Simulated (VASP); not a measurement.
# Sn32O64F (a cell with a defect) in VASP: single point with PBE

Aim: the single point of Sn32O64F (a cell with a defect) with PBE.

Program: VASP 6.6.1. These are calculated values, not measurements. Logs are shortened: lines on timing, memory, paths and dates and some standing lists are left out, and cuts for length are marked.

## Step 1: The cell of the first run

The cell holds a defect, 97 atoms: a = 11.626 Å, b = 11.626 Å, c = 13.654 Å, α = 54.04°, β = 54.04°, γ = 71.92°.

## Step 2: Single point, PBE, collinear spin

File INCAR:

```
  PREC = Accurate
  ENCUT = 520
  EDIFF = 1E-6
  ISMEAR = -1
  SIGMA = 0.01
  LREAL = Auto
  LASPH = T
  NELM = 150
  ALGO = Normal
  ISIF = 2
  LWAVE = F
  LCHARG = T
  ISPIN = 2
  MAGMOM = 0 0 0 0 0 0 0 0 0 0 0 0 0 0 0 0 0 0 0 0 0 0 0 0 0 0 0 0 0 0 0 0 0.02 0 0 0 0 0 0 0 0 0 0 0.38 0 0 0 0.07 0 0 0 0 0 0 0 0 0 0 0 0 0 0 0 0 0.01 0 0 0 0 0 0 0 0 0 0 0.03 0 0 0 0.3 0 0 0 0 0 0 0 0 0 0 0 0 0 0 0 0 0.25
  LORBIT = 11
  NUPDOWN = 1.0
  GGA = PE
  LELF = T
  LVHAR = T
  NBANDS = 478
  LUSENCCL = F
```

File KPOINTS:

```
regular mesh
0
Gamma
  1 1 1
```

File POSCAR:

```
Sn32O64F
1.0
    0.0000000000      9.6549200600      6.4759066800
    9.6549200600      0.0000000000      6.4759066800
    9.6549200600      9.6549200600      0.0000000000
Sn O F
32 64 1
Direct
    0.1243470195      0.1262628303      0.1245278531
    0.3749282754      0.3763183439      0.3735231830
    0.0012513527     -0.0002065569     -0.0009467411
    0.2518231494      0.2501410018      0.2475560241
    0.1259862460      0.1254006378      0.6231025041
    0.3743782496      0.3768753185      0.8711018709
    0.0009102617      0.0008456314      0.4985531176
    0.2471858055      0.2516458114      0.7491055092
    0.1262518207      0.6249876953      0.1244519640
    0.3756737431      0.8756518859      0.3751836389
    0.0004521587      0.5002419001     -0.0001501365
    0.2499989314      0.7510045296      0.2495284567
    0.1249101845      0.6263086394      0.6244305614
    0.3764361503      0.8741521303      0.8744861697
    0.0001287026      0.5012759902      0.4993097153
    0.2510847039      0.7506891512      0.7492966498
    0.6265975518      0.1246492219      0.1248427455
    0.8771152000      0.3747726669      0.3738557997
    0.5019776582     -0.0033146663      0.0017965802
    0.7497438458      0.2507523503      0.2508211449
    0.6270427548      0.1242244021      0.6272974080
    0.8755827066      0.3755451123      0.8752692834
    0.5004077771      0.0015747500      0.5000791187
    0.7546393618      0.2491461035      0.7492214583
    0.6258149913      0.6252475086      0.1232780054
    0.8752304626      0.8760041614      0.3738878030
    0.5010205615      0.4994901500     -0.0017159613
    0.7514836103      0.7498854613      0.2489077902
    0.6249466135      0.6269088255      0.6238817481
    0.8766019321      0.8746181766      0.8739448249
    0.4994862014      0.5041335728      0.4967275363
    0.7504803267      0.7502312309      0.7490614521
    0.0313226166      0.2219907928      0.3710736722
    0.2796025778      0.4716012675      0.1234929399
    0.2227216948      0.0287152206      0.3736470958
    0.4731243060      0.2781621532      0.1236843640
    0.0003920404      0.0006643368      0.1525464605
    0.2511069825      0.2505274852      0.4014828848
    0.0016321355     -0.0006103481      0.3454650936
    0.2504803453      0.2515573092      0.0938407863
    0.0276633137      0.2212142689      0.8739153577
    0.2788617669      0.4722901938      0.6246951705
    0.2236954736      0.0301080603      0.8743184856
    0.4704885807      0.2807798116      0.5983529981
    0.0006766273      0.0006456586      0.6522410521
    0.2374864336      0.2583221317      0.9045399044
    0.0010963975      0.0001631945      0.8453708906
    0.2473766768      0.2522151425      0.5952690364
    0.0287691464      0.7224848849      0.3739884089
    0.2803887044      0.9734795802      0.1214725203
    0.2215487938      0.5296260209      0.3740056970
    0.4714400205      0.7772726925      0.1268692315
   -0.0002784264      0.5016423528      0.1529717673
    0.2504170180      0.7508208504      0.4029790703
    0.0011377196      0.5003864933      0.3457769083
    0.2508791497      0.7501094872      0.0960531894
    0.0292801397      0.7219959735      0.8737341728
    0.2789850216      0.9724806651      0.6244892636
    0.2210941750      0.5300486750      0.8759219509
    0.4722179401      0.7811435429      0.6252397224
    0.0003255338      0.5008793415      0.6529881095
    0.2496329181      0.7514411122      0.9031129287
    0.0007683256      0.5003815767      0.8461293130
    0.2508746714      0.7504104490      0.5960591146
    0.5284313973      0.2228620108      0.3745944119
    0.7786993263      0.4721923867      0.1247727839
    0.7218578078      0.0293412506      0.3748755607
    0.9701848345      0.2790688067      0.1272160693
    0.5025440185     -0.0030806754      0.1548517922
    0.7510413391      0.2493719343      0.4045367424
    0.5007854209      0.0008366932      0.3465043494
    0.7504490846      0.2504280621      0.0968891584
    0.5312751496      0.2199944780      0.9013743093
    0.7776522109      0.4707561432      0.6240796435
    0.7226190167      0.0285236789      0.8737586751
    0.9740356085      0.2798357645      0.6243513180
    0.5018582609      0.0002411610      0.6537113276
    0.7543980886      0.2486145120      0.9030846146
    0.5081475593     -0.0124927949      0.8493954259
    0.7640832068      0.2427793566      0.5937702937
    0.5300611596      0.7236426692      0.3714407633
    0.7799010478      0.9712701102      0.1244432602
    0.7210420597      0.5274421139      0.3770967062
    0.9727281965      0.7785292815      0.1243522489
    0.5006772703      0.5001879861      0.1518574955
    0.7506001254      0.7508444568      0.4023585662
    0.4989355276      0.5039533837      0.3436162439
    0.7511307809      0.7500444954      0.0954200915
    0.5292868408      0.7200137436      0.8731595716
    0.7801868814      0.9709520031      0.6227004460
    0.7224538212      0.5284669225      0.8739076095
    0.9722206210      0.7790572402      0.6245890785
    0.4926115816      0.5140758712      0.6491190523
    0.7506034815      0.7505050861      0.9023473354
    0.4996620560      0.5007981607      0.8446453976
    0.7518797793      0.7495238820      0.5952697485
    0.5013195282      0.2505568098      0.7501336091
```

Potentials or basis: VASP PAW PBE potentials, release 64 (Sn_d, O, F).

Launch:

```
$ cat potpaw_PBE.64/Sn_d/POTCAR potpaw_PBE.64/O/POTCAR potpaw_PBE.64/F/POTCAR > POTCAR
$ mpirun -np 1 vasp_gam > vasp.out
```

OUTCAR:

```text
PREC = Accurate
   ENCUT = 520
   EDIFF = 1E-6
   ISMEAR = -1
   LREAL = Auto
   LASPH = T
   NELM = 150
   ISIF = 2
   ISPIN = 2
   LORBIT = 11
   NUPDOWN = 1.0
   GGA = PE

 ion  position               nearest neighbor table
   1  0.124  0.126  0.125-  46 2.08  40 2.08  39 2.08  37 2.09  68 2.10  50 2.11  26 3.23   6 3.24

   2  0.375  0.376  0.374-  38 2.09  85 2.09  87 2.09  48 2.09  51 2.09  65 2.10  25 3.24   5 3.24

   3  0.001  1.000  0.999-  84 2.09  41 2.09  82 2.09  37 2.10  47 2.10  43 2.10   8 3.22  28 3.24
[... 121 lines left out ...]
  95  0.500  0.501  0.845-  29 2.08   6 2.10  27 2.10
  96  0.752  0.750  0.595-  29 2.08  26 2.09  32 2.10
  97  0.501  0.251  0.750-   6 2.39  21 2.41

  LATTYP: Found a body centered tetragonal cell.
 ALAT       =    13.6541188925
 C/A-ratio  =     0.9485645659

  Lattice vectors:

 A1 = (   0.0000000000,  -9.6549200600,  -6.4759066800)
 A2 = (   0.0000000000,   9.6549200600,  -6.4759066800)
 A3 = (   9.6549200600,   0.0000000000,   6.4759066800)

Analysis of symmetry for initial positions (statically):
=====================================================================
 Subroutine PRICEL returns:
 Original cell was already a primitive cell.

 Routine SETGRP: Setting up the symmetry group for a
 body centered tetragonal supercell.

 Subroutine GETGRP returns: Found  1 space group operations
 (whereof  1 operations were pure point group operations)
 out of a pool of 16 trial point group operations.

The static configuration has the point symmetry C_1 .

Analysis of symmetry for dynamics (positions and initial velocities):
=====================================================================
 Subroutine PRICEL returns:
 Original cell was already a primitive cell.

 Routine SETGRP: Setting up the symmetry group for a
 body centered tetragonal supercell.

 Subroutine GETGRP returns: Found  1 space group operations
 (whereof  1 operations were pure point group operations)
 out of a pool of 16 trial point group operations.

The dynamic configuration has the point symmetry C_1 .

Analysis of structural, dynamic, and magnetic symmetry:
=====================================================================
 Subroutine PRICEL returns:
 Original cell was already a primitive cell.

 Routine SETGRP: Setting up the symmetry group for a
 body centered tetragonal supercell.

 Subroutine GETGRP returns: Found  1 space group operations
 (whereof  1 operations were pure point group operations)
 out of a pool of 16 trial point group operations.

The overall configuration has the point symmetry C_1 .

 Subroutine INISYM returns: Found  1 space group operations
 (whereof  1 operations are pure point group operations),
 and found     1 'primitive' translations

----------------------------------------------------------------------------------------

                                     Primitive cell

  volume of cell :    1207.3354

  direct lattice vectors                    reciprocal lattice vectors
[... 243 lines left out ...]
   EFERMI_NEDOS =   21; number of points for ismear=-14 and -15
   IALGO  =     38    algorithm
   IMIX   =      4    mixing-type and parameters
     AMIX     =   0.40;   BMIX     =  1.00
     AMIX_MAG =   1.60;   BMIX_MAG =  1.00
  volume/ion in A,a.u.               =      12.45        83.99
  Fermi-wavevector in a.u.,A,eV,Ry     =   1.450061  2.740217 28.608643  2.102676
  Thomas-Fermi vector in A             =   2.567716
   LORBIT       =     11    0 simple, 1 ext, 2 COOP (PROOUT), +10 PAW based schemes
   GGA     = PE    functional components
   LHFCALC =     F    Hartree Fock is set to
   AEXX    =    0.0000 exact exchange contribution
   IVDW    =     0    specifies the selected vdW correction
   LEPSILON=     F    determine dielectric tensor
   LRPA    =     F    only Hartree local field effects (RPA)
 spin polarized calculation
  energy-cutoff  :      520.00
  volume of cell :     1207.34
 maximum number of plane-waves:     16247
 NGX is ok and might be reduce to    90

 number of electron     838.9999986 magnetization       0.9999992

 Free energy of the ion-electron system (eV)
  ---------------------------------------------------
  ext. energy  EPLUGINS =         0.00000000
  ---------------------------------------------------
  free energy    TOTEN  =      -596.44346897 eV

  energy without entropy =     -596.44346897  energy(sigma->0) =     -596.44346897

 E-fermi :   5.9201     XC(G=0): -11.0179

 val. band max:        5.5921563985   @ k =   0.0000   0.0000   0.0000
 cond. band min:       6.2676468074   @ k =   0.0000   0.0000   0.0000
 fundamental gap:      0.6754904089
 Fermi energy:         5.9200552903

 spin component 1

 k-point     1 :       0.0000    0.0000    0.0000
  band No.  band energies     occupation
      1     -16.7734      1.00000
      2     -15.4640      1.00000
      3     -15.4257      1.00000
      4     -15.4131      1.00000
      5     -15.3983      1.00000
      6     -15.3981      1.00000
[... 423 lines left out ...]
    430       9.5984      0.00000
    431       9.6162      0.00000
 Fermi energy:         5.9200552903

 spin component 2

 k-point     1 :       0.0000    0.0000    0.0000
  band No.  band energies     occupation
      1     -16.1951      1.00000
      2     -15.4620      1.00000
      3     -15.4184      1.00000
      4     -15.4039      1.00000
      5     -15.3982      1.00000
      6     -15.3979      1.00000
[... 423 lines left out ...]
    430       9.6029      0.00000
    431       9.6176      0.00000
 [bands above 431 left out]

------------------------ aborting loop because EDIFF is reached ----------------------------------------

  FORCE on cell =-STRESS in cart. coord.  units (eV):
  Direction    XX          YY          ZZ          XY          YZ          ZX
  --------------------------------------------------------------------------------------
  -------------------------------------------------------------------------------------
  Total        6.9389906      7.7489584      6.8954114     -2.7996527      0.0711449      0.0710235
  in kB        9.2082889     10.2831452      9.1504578     -3.7152393      0.0944118      0.0942507
  external PRESSURE =       9.5472973 kB  Pullay stress =       0.0000000 kB

 VOLUME and BASIS-vectors are now :
 -----------------------------------------------------------------------------
  energy-cutoff  :      520.00
  volume of cell :     1207.34
      direct lattice vectors                 reciprocal lattice vectors
     0.000000000  9.654920060  6.475906680    -0.051787068  0.051787068  0.077209266
     9.654920060  0.000000000  6.475906680     0.051787068 -0.051787068  0.077209266
     9.654920060  9.654920060  0.000000000     0.051787068  0.051787068 -0.077209266

 POSITION                                       TOTAL-FORCE (eV/Angst)
 -----------------------------------------------------------------------------------
      2.42136      2.40287      1.62293        -0.004261      0.004854     -0.008018
      7.23966      7.22624      4.86500         0.007273      0.006927      0.002551
     19.29871      9.65786      6.48267         0.006038     -0.006810      0.004009
      4.80522      4.82147      3.25067        -0.003657     -0.000081      0.004441
      7.22674      7.23239      1.62796         0.016830      0.004063      0.011303
     12.04912     12.02501      4.86505         0.007381      0.015408      0.004406
[... 89 lines left out ...]
     12.98387     13.00662      9.72295         0.015754      0.016511      0.001349
      9.66159     12.08268      4.86908         0.006619     -0.015166     -0.001612
 -----------------------------------------------------------------------------------
    total drift:                               -0.009941      0.028734      0.025560

  FREE ENERGIE OF THE ION-ELECTRON SYSTEM (eV)
  ---------------------------------------------------
  free  energy   TOTEN  =      -596.4434689719 eV

  energy  without entropy=     -596.4434689719  energy(sigma->0) =     -596.44346897

 total charge

# of ion       s       p       d       tot
------------------------------------------
    1        0.876   1.031  10.333  12.239
    2        0.875   1.024  10.329  12.227
    3        0.876   1.025  10.329  12.230
    4        0.875   1.030  10.332  12.237
    5        0.876   1.033  10.335  12.244
    6        0.871   0.990  10.311  12.172
[... 89 lines left out ...]
   96        1.558   3.488   0.000   5.046
   97        1.764   4.271   0.000   6.035
--------------------------------------------------
tot        129.573 260.024 330.545 720.142

 magnetization (x)

# of ion       s       p       d       tot
------------------------------------------
    1       -0.000  -0.000  -0.000  -0.000
    2       -0.000  -0.000  -0.000  -0.000
    3       -0.000  -0.000  -0.000  -0.000
    4       -0.000  -0.000   0.000  -0.000
    5        0.000   0.000   0.000   0.000
    6       -0.002  -0.003  -0.001  -0.005
[... 89 lines left out ...]
   96       -0.000   0.000   0.000   0.000
   97        0.001   0.329   0.000   0.331
--------------------------------------------------
tot         -0.000   0.892  -0.003   0.889
```

Run time: 8.4 min. Hardware: 1 × NVIDIA H100 80GB with 1 thread of AMD EPYC 7R13 (Zen 3), shared host; peak memory 2.5 GiB.

What came out:

| Property | Result |
| --- | --- |
| Free energy | -596.4435 eV |
| Pressure | 1.0 GPa |
| Largest force | 0.034 eV/Å |
| Net moment | 1.00 μB per cell |
| Site moments | Sn -0.00, +0.00, -0.01 (each value once); O -0.00, +0.00, +0.01, +0.27, +0.29 (each value once); F +0.33 μB |
| Valence electrons inside the program's atomic spheres | Sn 12.24, 12.23, 12.17, 12.22 (each value once); O 5.05, 5.04, 4.97 (each value once); F 6.04 |

Forces on the atoms (eV/Å):
```
Sn  -0.004  0.005 -0.008
Sn   0.007  0.007  0.003
Sn   0.006 -0.007  0.004
Sn  -0.004  0.000  0.004
Sn   0.017  0.004  0.011
Sn   0.007  0.015  0.004
Sn  -0.001  0.001  0.006
Sn  -0.005 -0.009  0.002
Sn   0.008  0.012  0.000
Sn  -0.016 -0.004  0.012
Sn  -0.001 -0.001 -0.004
Sn  -0.004  0.007  0.004
Sn  -0.011  0.004 -0.002
Sn  -0.001  0.003 -0.001
Sn  -0.006  0.010  0.000
Sn   0.006 -0.005  0.000
Sn  -0.007 -0.001 -0.003
Sn  -0.006 -0.006  0.006
Sn   0.009  0.006  0.004
Sn   0.006  0.000 -0.005
Sn  -0.003 -0.017  0.003
Sn  -0.013  0.001  0.001
Sn   0.001  0.001  0.011
Sn   0.018  0.001 -0.007
Sn   0.013 -0.001 -0.008
Sn  -0.008 -0.011  0.005
Sn   0.003  0.011 -0.002
Sn   0.000 -0.006 -0.001
Sn   0.000  0.009  0.006
Sn   0.005  0.003  0.003
Sn  -0.008 -0.005 -0.012
Sn   0.007  0.001 -0.012
O    0.008 -0.010  0.003
O    0.020 -0.018 -0.002
O   -0.009  0.013 -0.002
O   -0.009  0.013 -0.001
O   -0.009 -0.009 -0.002
O   -0.022 -0.020 -0.004
O    0.018  0.014 -0.003
O    0.017  0.013  0.001
O    0.016 -0.013 -0.006
O    0.024 -0.024  0.001
O   -0.018  0.023  0.000
O   -0.016  0.016 -0.001
O   -0.016 -0.018  0.000
O   -0.018 -0.013 -0.001
O    0.007  0.007 -0.003
O    0.010  0.009 -0.001
O    0.022 -0.019 -0.001
O    0.023 -0.025  0.001
O   -0.010  0.004  0.001
O   -0.015  0.012 -0.004
O   -0.019 -0.017  0.002
O   -0.006 -0.011 -0.003
O    0.008  0.006 -0.005
O    0.008  0.006 -0.001
O    0.005 -0.008  0.002
O    0.010 -0.013 -0.007
O   -0.015  0.013  0.004
O   -0.018  0.016 -0.008
O   -0.006 -0.011 -0.002
O   -0.021 -0.023 -0.003
O    0.020  0.016  0.004
O    0.021  0.019 -0.003
O    0.007 -0.011  0.000
O    0.011 -0.013  0.007
O   -0.020  0.019  0.002
O   -0.014  0.015 -0.001
O   -0.007 -0.006  0.003
O   -0.012 -0.013  0.006
O    0.021  0.019 -0.006
O    0.018  0.017  0.000
O    0.012 -0.023  0.002
O    0.020 -0.021 -0.002
O   -0.017  0.007  0.003
O   -0.016  0.013 -0.002
O   -0.011 -0.014 -0.007
O   -0.010 -0.009 -0.002
O    0.007  0.022  0.015
O    0.007  0.021 -0.008
O    0.017 -0.009  0.002
O    0.017 -0.012 -0.003
O   -0.023  0.025  0.001
O   -0.018  0.017 -0.001
O   -0.021 -0.020  0.002
O   -0.010 -0.009 -0.001
O    0.009  0.015 -0.004
O    0.010  0.012  0.001
O    0.011 -0.012  0.000
O    0.010 -0.007  0.002
O   -0.012  0.015  0.005
O   -0.010  0.011 -0.001
O   -0.018 -0.017  0.000
O   -0.016 -0.015  0.003
O    0.012  0.009  0.002
O    0.016  0.017  0.001
F    0.007 -0.015 -0.002
```

Stress tensor (GPa, compression positive):
```
 0.92 -0.37  0.01
-0.37  1.03  0.01
 0.01  0.01  0.92
```

Caveat: the k points lie up to 0.67 Å⁻¹ apart; spin-orbit coupling is left out, which moves the levels of the heavy elements; the total moment is fixed, so each spin has its own Fermi level and the state may be an excited one.
